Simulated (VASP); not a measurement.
# Be2Sn (P1) in VASP: further runs

Runs on Be2Sn. Level: PBEsol. Tasks: single point.

Program: VASP 6.6.1. These are calculated values, not measurements. Logs are shortened: lines on timing, memory, paths and dates and some standing lists are left out, and cuts for length are marked.

## 1. The cell of the first run

The typed cell holds 24 atoms: a = 8.221 Å, b = 8.221 Å, c = 8.221 Å, α = 60.00°, β = 60.00°, γ = 60.00°.

## 2. Single point, PBEsol

INCAR

```
SYSTEM = Be2Sn
ALGO = Normal
EDIFF = 1E-6
ENCUT = 520
GGA = PS
ISIF = 2
ISMEAR = -1
LASPH = .True.
LCHARG = .True.
LELF = .True.
LREAL = Auto
LVHAR = .True.
LWAVE = .False.
NBANDS = 90
NELM = 60
PREC = Accurate
SIGMA = 0.069
```

KPOINTS

```
k-points
0
Gamma
  2 2 2
  0 0 0
```

POSCAR

```
Be2Sn
1.0
    0.0000000000      5.8128780000      5.8128780000
    5.8128780000      0.0000000000      5.8128780000
    5.8128780000      5.8128780000      0.0000000000
Sn Be
8 16
Direct
   -0.0038464595      0.0027564659     -0.0002802398
    0.0151127376     -0.0043690062      0.4906105891
   -0.0039151862      0.5207398985     -0.0168039825
    0.0040682946      0.4833769950      0.5076854357
    0.5107130237     -0.0042934842     -0.0065703254
    0.5060921630     -0.0109530941      0.4930566236
    0.4792595854      0.5272494107      0.0041162914
    0.4945688693      0.5020261048      0.5063203632
    0.1345352509      0.1500442638      0.1044718296
    0.3520666527      0.3956985679      0.3830681635
    0.1530533584      0.0712506782      0.6169337289
    0.3643301993      0.3675021220      0.9068335857
    0.1199460921      0.6288685226      0.1379915422
    0.3792281551      0.8696533800      0.3468552067
    0.1421326923      0.5876364513      0.6281394517
    0.3541098747      0.9087339352      0.8498188849
    0.6117461092      0.1408420235      0.1265902192
    0.8739517671      0.3628868523      0.3729233609
    0.6073785653      0.1290542310      0.6259669479
    0.8456707676      0.3737718218      0.9247317766
    0.6184733277      0.6145317345      0.1312601090
    0.8694187286      0.8839757174      0.3706692279
    0.6220195057      0.6066171525      0.6412886181
    0.8528353769      0.9316808300      0.8491551001
```

Potentials or basis: VASP PAW PBE potentials, release 64 (Sn_d, Be).

On the command line:

```console
$ cat potpaw_PBE.64/Sn_d/POTCAR potpaw_PBE.64/Be/POTCAR > POTCAR
$ mpirun -np 1 vasp_std > vasp.out
```

OUTCAR:

```text
SYSTEM = Be2Sn
   EDIFF = 1E-6
   ENCUT = 520
   GGA = PS
   ISIF = 2
   ISMEAR = -1
   LASPH = .True.
   LREAL = Auto
   NELM = 60
   PREC = Accurate

 ion  position               nearest neighbor table
   1  0.996  0.003  1.000-  16 2.41  24 2.48  22 2.49  13 2.51  20 2.51  17 2.58  11 2.60   9 2.63

   2  0.015  0.996  0.491-  11 2.30  24 2.44  14 2.45  18 2.47  22 2.54   9 2.60  19 2.74  15 2.74

   3  0.996  0.521  0.983-  15 2.41  20 2.43   9 2.49  12 2.49  21 2.55  13 2.60  18 2.62  24 2.76

   4  0.004  0.483  0.508-  10 2.34  15 2.44  13 2.49  23 2.56  18 2.59  22 2.69  11 2.77  20 2.81

   5  0.511  0.996  0.993-  24 2.32  14 2.38  19 2.47  12 2.51   9 2.53  17 2.55  21 2.56  16 2.62

   6  0.506  0.989  0.493-  11 2.38  16 2.41  22 2.44  17 2.47  19 2.52  23 2.57  14 2.64  10 2.74

   7  0.479  0.527  0.004-  21 2.38  13 2.42  23 2.45  20 2.48  12 2.51  10 2.54  16 2.57  17 2.59

   8  0.495  0.502  0.506-  15 2.38  23 2.47  14 2.48  10 2.50  19 2.51  21 2.52  18 2.55  12 2.69

   9  0.135  0.150  0.104-   3 2.49   5 2.53   2 2.60   1 2.63
  10  0.352  0.396  0.383-   4 2.34   8 2.50   7 2.54   6 2.74
  11  0.153  0.071  0.617-   2 2.30   6 2.38   1 2.60   4 2.77
  12  0.364  0.368  0.907-   3 2.49   5 2.51   7 2.51   8 2.69
  13  0.120  0.629  0.138-   7 2.42   4 2.49   1 2.51   3 2.60
  14  0.379  0.870  0.347-   5 2.38   2 2.45   8 2.48   6 2.64
[... 8 lines left out ...]
  23  0.622  0.607  0.641-   7 2.45   8 2.47   4 2.56   6 2.57
  24  0.853  0.932  0.849-   5 2.32   2 2.44   1 2.48   3 2.76

  LATTYP: Found a face centered cubic cell.
 ALAT       =    11.6257560000

  Lattice vectors:

 A1 = (   0.0000000000,   5.8128780000,   5.8128780000)
 A2 = (   5.8128780000,   0.0000000000,   5.8128780000)
 A3 = (   5.8128780000,   5.8128780000,   0.0000000000)

Analysis of symmetry for initial positions (statically):
=====================================================================
 Subroutine PRICEL returns:
 Original cell was already a primitive cell.

 Routine SETGRP: Setting up the symmetry group for a
 face centered cubic supercell.

 Subroutine GETGRP returns: Found  1 space group operations
 (whereof  1 operations were pure point group operations)
 out of a pool of 48 trial point group operations.

The static configuration has the point symmetry C_1 .

Analysis of symmetry for dynamics (positions and initial velocities):
=====================================================================
 Subroutine PRICEL returns:
 Original cell was already a primitive cell.

 Routine SETGRP: Setting up the symmetry group for a
 face centered cubic supercell.

 Subroutine GETGRP returns: Found  1 space group operations
 (whereof  1 operations were pure point group operations)
 out of a pool of 48 trial point group operations.

The dynamic configuration has the point symmetry C_1 .

 Subroutine INISYM returns: Found  1 space group operations
 (whereof  1 operations are pure point group operations),
 and found     1 'primitive' translations

----------------------------------------------------------------------------------------

                                     Primitive cell

  volume of cell :     392.8291

  direct lattice vectors                    reciprocal lattice vectors
     0.000000000  5.812878000  5.812878000    -0.086015912  0.086015912  0.086015912
     5.812878000  0.000000000  5.812878000     0.086015912 -0.086015912  0.086015912
     5.812878000  5.812878000  0.000000000     0.086015912  0.086015912 -0.086015912

  length of vectors
     8.220650904  8.220650904  8.220650904     0.148983929  0.148983929  0.148983929

  position of ions in fractional coordinates (direct lattice)
     0.996153541  0.002756466  0.999719760
     0.015112738  0.995630994  0.490610589
     0.996084814  0.520739898  0.983196017
     0.004068295  0.483376995  0.507685436
     0.510713024  0.995706516  0.993429675
     0.506092163  0.989046906  0.493056624
[... 16 lines left out ...]
     0.622019506  0.606617153  0.641288618
     0.852835377  0.931680830  0.849155100

  ion indices of the primitive-cell ions
   primitive index   ion index
                 1           1
                 2           2
                 3           3
                 4           4
                 5           5
                 6           6
[... 16 lines left out ...]
                23          23
                24          24

----------------------------------------------------------------------------------------

 KPOINTS: k-points

Automatic generation of k-mesh.
 Grid dimensions read from file:
 generate k-points for:    2    2    2

 Generating k-lattice:

  Cartesian coordinates                     Fractional coordinates (reciprocal lattice)
    -0.043007956  0.043007956  0.043007956     0.500000000  0.000000000  0.000000000
     0.043007956 -0.043007956  0.043007956     0.000000000  0.500000000  0.000000000
     0.043007956  0.043007956 -0.043007956     0.000000000  0.000000000  0.500000000

  Length of vectors
     0.074491965  0.074491965  0.074491965

  Shift w.r.t. Gamma in fractional coordinates (k-lattice)
     0.000000000  0.000000000  0.000000000

 Subroutine IBZKPT returns following result:
 ===========================================

 Found      8 irreducible k-points:

 Following reciprocal coordinates:
            Coordinates               Weight
  0.000000  0.000000  0.000000      1.000000
  0.500000  0.000000  0.000000      1.000000
  0.000000  0.500000  0.000000      1.000000
  0.000000  0.000000  0.500000      1.000000
  0.500000  0.500000  0.500000      1.000000
  0.500000  0.500000  0.000000      1.000000
  0.000000  0.500000  0.500000      1.000000
  0.500000  0.000000  0.500000      1.000000
   k-points           NKPTS =      8   k-points in BZ     NKDIM =      8   number of bands    NBANDS=     90
   number of dos      NEDOS =    301   number of ions     NIONS =     24
   total plane-waves  NPLWV = 262144
   dimension x,y,z NGX =    64 NGY =   64 NGZ =   64
   dimension x,y,z NGXF=   128 NGYF=  128 NGZF=  128
   ions per type =               8  16
   NGX,Y,Z   is equivalent  to a cutoff of  12.94, 12.94, 12.94 a.u.
   NGXF,Y,Z  is equivalent  to a cutoff of  25.89, 25.89, 25.89 a.u.
 SYSTEM =  Be2Sn
   PREC   = accura    normal or accurate (medium, high low for compatibility)
   ISTART =      0    job   : 0-new  1-cont  2-samecut
   ICHARG =      2    charge: 1-file 2-atom 10-const
   ISPIN  =      1    spin polarized calculation?
   LNONCOLLINEAR =      F non collinear calculations
   LSORBIT =      F    spin-orbit coupling
   LASPH  =      T    aspherical Exc in radial PAW
   ENCUT  =  520.0 eV  38.22 Ry    6.18 a.u.  15.28 15.28 15.28*2*pi/ulx,y,z
   NELM   =     60;   NELMIN=  2; NELMDL= -5     # of ELM steps
   EDIFF  = 0.1E-05   stopping-criterion for ELM
   LREAL  =      T    real-space projection
   EDIFFG = 0.1E-04   stopping-criterion for IOM
   NSW    =      0    number of steps for IOM
   IBRION =     -1    ionic relax: 0-MD 1-quasi-New 2-CG
   NFREE  =      0    steps in history (QN), initial steepest desc. (CG)
   ISIF   =      2    stress and relaxation
   ISYM   =      2    0-nonsym 1-usesym 2-fastsym
   POTIM  = 0.5000    time-step for ionic-motion
   TEBEG  =    0.0;   TEEND  =   0.0 temperature during run
   PSTRESS=    0.0 pullay stress
   NELECT =     144.0000    total number of electrons
   NUPDOWN=      -1.0000    fix difference up-down
   EMIN   =  10.00;   EMAX   =-10.00  energy-range for DOS
   EFERMI =   0.00;   METHOD = LEGACY
   ISMEAR =    -1;   SIGMA  =   0.07  broadening in eV -4-tet -1-fermi 0-gaus
   EFERMI_NEDOS =   21; number of points for ismear=-14 and -15
   IALGO  =     38    algorithm
   IMIX   =      4    mixing-type and parameters
     AMIX     =   0.40;   BMIX     =  1.00
     AMIX_MAG =   1.60;   BMIX_MAG =  1.00
  volume/ion in A,a.u.               =      16.37       110.46
  Fermi-wavevector in a.u.,A,eV,Ry     =   1.171641  2.214080 18.677288  1.372742
  Thomas-Fermi vector in A             =   2.308081
   LORBIT       =      0    0 simple, 1 ext, 2 COOP (PROOUT), +10 PAW based schemes
   GGA     = PS    functional components
   LHFCALC =     F    Hartree Fock is set to
   AEXX    =    0.0000 exact exchange contribution
   IVDW    =     0    specifies the selected vdW correction
   LEPSILON=     F    determine dielectric tensor
   LRPA    =     F    only Hartree local field effects (RPA)
 non-spin polarized calculation
  energy-cutoff  :      520.00
  volume of cell :      392.83
 maximum number of plane-waves:     10657
 NGX is ok and might be reduce to    64

 number of electron     144.0000010 magnetization

 Free energy of the ion-electron system (eV)
  ---------------------------------------------------
  ext. energy  EPLUGINS =         0.00000000
  ---------------------------------------------------
  free energy    TOTEN  =       -83.63911397 eV

  energy without entropy =      -83.58280645  energy(sigma->0) =      -83.61096021

 E-fermi :   6.5841     XC(G=0):  -9.9258

 val. band max:        6.4946483912   @ k =   0.0000   0.0000   0.5000
 cond. band min:       6.7162402207   @ k =   0.5000   0.5000   0.0000
 fundamental gap:      0.2215918295
 Fermi energy:         6.5841110061

 k-point     1 :       0.0000    0.0000    0.0000
  band No.  band energies     occupation
      1     -14.9334      2.00000
      2     -14.9186      2.00000
      3     -14.8917      2.00000
      4     -14.8673      2.00000
      5     -14.8583      2.00000
      6     -14.8422      2.00000
[... 76 lines left out ...]
     83       8.1109      0.00000
     84       8.2155      0.00000

 k-point     2 :       0.5000    0.0000    0.0000
  band No.  band energies     occupation
      1     -14.9325      2.00000
      2     -14.9175      2.00000
      3     -14.8905      2.00000
      4     -14.8662      2.00000
      5     -14.8570      2.00000
      6     -14.8411      2.00000
[... 511 lines left out ...]
     83       9.2539      0.00000
     84       9.4602      0.00000

 k-point     8 :       0.5000    0.0000    0.5000
  band No.  band energies     occupation
      1     -14.9315      2.00000
      2     -14.9183      2.00000
      3     -14.8891      2.00000
      4     -14.8654      2.00000
      5     -14.8556      2.00000
      6     -14.8406      2.00000
[... 76 lines left out ...]
     83       9.2912      0.00000
     84       9.4627      0.00000
 [bands above 84 left out]

------------------------ aborting loop because EDIFF is reached ----------------------------------------

  FORCE on cell =-STRESS in cart. coord.  units (eV):
  Direction    XX          YY          ZZ          XY          YZ          ZX
  --------------------------------------------------------------------------------------
  -------------------------------------------------------------------------------------
  Total       -3.9440511     -2.5416157     -1.9806125      0.5563788      2.7778368     -2.7330549
  in kB      -16.0860529    -10.3661345     -8.0780487      2.2692248     11.3295770    -11.1469310
  external PRESSURE =     -11.5100787 kB  Pullay stress =       0.0000000 kB

 VOLUME and BASIS-vectors are now :
 -----------------------------------------------------------------------------
  energy-cutoff  :      520.00
  volume of cell :      392.83
      direct lattice vectors                 reciprocal lattice vectors
     0.000000000  5.812878000  5.812878000    -0.086015912  0.086015912  0.086015912
     5.812878000  0.000000000  5.812878000     0.086015912 -0.086015912  0.086015912
     5.812878000  5.812878000  0.000000000     0.086015912  0.086015912 -0.086015912

 POSITION                                       TOTAL-FORCE (eV/Angst)
 -----------------------------------------------------------------------------------
      5.82727     11.60177      5.80654         0.474695     -0.194215      0.091195
      8.63934      2.93971      5.87533        -0.842482     -1.217651     -0.958383
      8.74220     11.50532      8.81712         0.980465      0.310526      0.167446
      5.76093      2.97476      2.83346         0.451098     -0.467501     -1.212609
     11.56261      8.74340      8.75663         0.146249     -0.726783     -0.415721
      8.61529      5.80793      8.69106        -0.320960     -0.182776      0.473160
[... 16 lines left out ...]
      7.25392      7.34346      7.14192        -0.159958      0.092606      0.503752
     10.35178      9.89346     10.37317        -0.602107      0.688300      0.327319
 -----------------------------------------------------------------------------------
    total drift:                               -0.035121      0.014123     -0.002422

  FREE ENERGIE OF THE ION-ELECTRON SYSTEM (eV)
  ---------------------------------------------------
  free  energy   TOTEN  =       -83.6391139665 eV

  energy  without entropy=      -83.5828064505  energy(sigma->0) =      -83.61096021
```

Run time: 8.2 min. Hardware: 1 thread of Intel Xeon 6975P-C (Granite Rapids), shared host; peak memory 0.63 GiB.

What came out:

- Free energy: -83.6391 eV
- Pressure: -1.2 GPa
- Largest force: 1.764 eV/Å

Forces in eV/Å, atoms in the order of the input:
```
Sn   0.475 -0.194  0.091
Sn  -0.842 -1.218 -0.958
Sn   0.980  0.311  0.167
Sn   0.451 -0.468 -1.213
Sn   0.146 -0.727 -0.416
Sn  -0.321 -0.183  0.473
Sn  -0.313  0.052 -0.309
Sn  -0.349  0.682  0.134
Be   0.046 -0.028 -0.272
Be  -0.503  0.481  0.136
Be   1.179  0.180  0.276
Be  -0.090 -0.199  0.165
Be   0.269 -0.290 -0.490
Be   0.391  0.535 -0.101
Be   0.243 -0.690  0.088
Be  -0.020  0.361  0.146
Be  -0.153 -0.152  0.318
Be   0.097 -0.167  0.410
Be  -0.443  0.204  0.282
Be  -0.384 -0.328  0.163
Be   0.310  0.480  0.333
Be  -0.406  0.576 -0.255
Be  -0.160  0.093  0.504
Be  -0.602  0.688  0.327
```

Caveat: the k points lie up to 0.47 Å⁻¹ apart; the atoms stand as in a frame of molecular dynamics; the structure was generated, so it needn't be the stable form of Be2Sn; the PAW data sets were made with another functional, which shifts forces and pressure a little; spin-orbit coupling is left out, which moves the levels of the heavy elements.

## 3. Single point, PBEsol

This run uses another cell than the first one, of 16.49 Å³/atom.

INCAR

```
PREC     = Accurate       # precision mode
ENCUT    = 520            # plane-wave cutoff, eV
EDIFF    = 1E-7           # SCF threshold, eV
ISMEAR   = -1             # smearing method
SIGMA    = 0.069          # smearing width, eV
LREAL    = Auto         
LASPH    = True           # aspherical terms in the spheres
NELM     = 60             # most SCF steps
ALGO     = Normal         # electronic algorithm
ISIF     = 2              # what is computed and relaxed
LWAVE    = False          # write WAVECAR
LCHARG   = False          # write CHGCAR
GGA      = PS             # functional
NBANDS   = 90             # bands
```

KPOINTS

```
Automatic mesh
0
Gamma
  2 2 2
```

POSCAR

```
Be2Sn
1.0
    0.0000000000      5.8272450000      5.8272450000
    5.8272450000      0.0000000000      5.8272450000
    5.8272450000      5.8272450000      0.0000000000
Sn Be
8 16
Direct
   -0.0094786644      0.0194794453     -0.0103682787
    0.0206860189     -0.0155788027      0.4807049472
   -0.0124383821      0.5395660385     -0.0273919322
    0.0008409634      0.4598166887      0.5245266846
    0.5232695725     -0.0198203439     -0.0100991120
    0.5124217362     -0.0112535169      0.4755907809
    0.4627472330      0.5508525041      0.0060080707
    0.4908974996      0.5035012257      0.5107921496
    0.1107356907      0.1718141249      0.1031192270
    0.3824624673      0.3567592404      0.3867627841
    0.1196229093      0.1144250842      0.6387896853
    0.3825020228      0.3668038670      0.9027602237
    0.0653450301      0.6319486310      0.1750110901
    0.3861647314      0.8618179774      0.3780705119
    0.0851156936      0.6273604422      0.6225748188
    0.3805830199      0.9133718421      0.8431611336
    0.6325624716      0.1406948738      0.1065519813
    0.8786858970      0.3694643009      0.3403388737
    0.6705179720      0.1091672823      0.5952580508
    0.8164960457      0.4177544449      0.8936220289
    0.6312772159      0.6019705710      0.1591082922
    0.9048757174      0.8275355678      0.3663993019
    0.6583537332      0.6149762881      0.6272591079
    0.8811516420      0.9281820998      0.8305368146
```

Potentials or basis: VASP PAW PBE potentials, release 64 (Sn_d, Be).

On the command line:

```console
$ cat potpaw_PBE.64/Sn_d/POTCAR potpaw_PBE.64/Be/POTCAR > POTCAR
$ mpirun -np 1 vasp_std > vasp.out
```

Run time: 6.2 min. Hardware: 1 thread of Intel Xeon 6975P-C (Granite Rapids), shared host; peak memory 0.63 GiB.

The run converged. Its results:

| Quantity | Value |
| --- | --- |
| Free energy | -83.5720 eV |
| Pressure | -1.7 GPa |
| Largest force | 1.552 eV/Å |

Forces in eV/Å, atoms in the order of the input:
```
Sn   0.672  1.205  0.199
Sn  -0.591 -0.577  1.048
Sn   0.246  0.661  0.367
Sn  -0.668 -0.005 -0.038
Sn   0.805 -0.305  0.157
Sn   0.332  0.590  0.663
Sn   0.185 -0.109 -0.827
Sn   0.061  1.182 -1.004
Be  -0.515  0.362  0.206
Be   0.146  0.013  0.338
Be  -1.375  0.591 -0.166
Be  -0.249 -0.127 -0.249
Be  -0.657 -0.414  0.639
Be  -0.607 -0.446  0.094
Be  -0.426  0.325  0.683
Be   0.133 -0.591 -0.034
Be   0.436 -0.961 -0.073
Be   0.243 -0.115 -0.127
Be   0.807 -0.631 -0.750
Be  -0.346  0.514  0.075
Be   0.036 -0.445 -0.072
Be   0.427 -0.087 -0.071
Be   0.807 -0.760 -0.858
Be   0.100  0.130 -0.201
```

Stress tensor (GPa, compression positive):
```
-1.94  0.13 -0.64
 0.13 -1.32 -0.32
-0.64 -0.32 -1.93
```

Levels at points of the mesh, in eV from the Fermi level:
```
           k point  band 70  band 71  band 72  band 73  band 74  band 75
(0.00, 0.00, 0.00)    -0.43    -0.15     0.00     0.24     0.52     0.54
(0.50, 0.00, 0.00)    -0.68    -0.40    -0.35     0.26     0.38     0.61
(0.00, 0.50, 0.00)    -0.47    -0.37    -0.29     0.33     0.44     0.61
(0.00, 0.00, 0.50)    -0.56    -0.38    -0.31     0.40     0.51     0.62
(0.50, 0.50, 0.50)    -0.62    -0.60    -0.31     0.32     0.44     0.51
(0.50, 0.50, 0.00)    -1.25    -1.16    -1.01     0.10     0.29     1.13
(0.00, 0.50, 0.50)    -1.32    -1.12    -0.94     0.08     0.18     1.17
(0.50, 0.00, 0.50)    -1.21    -1.13    -1.09     0.18     0.27     1.08
```

Caveat: the k points lie up to 0.47 Å⁻¹ apart; the atoms stand as in a frame of molecular dynamics; the structure was generated, so it needn't be the stable form of Be2Sn; the PAW data sets were made with another functional, which shifts forces and pressure a little; spin-orbit coupling is left out, which moves the levels of the heavy elements.

(Continued in part 2 of 2.)
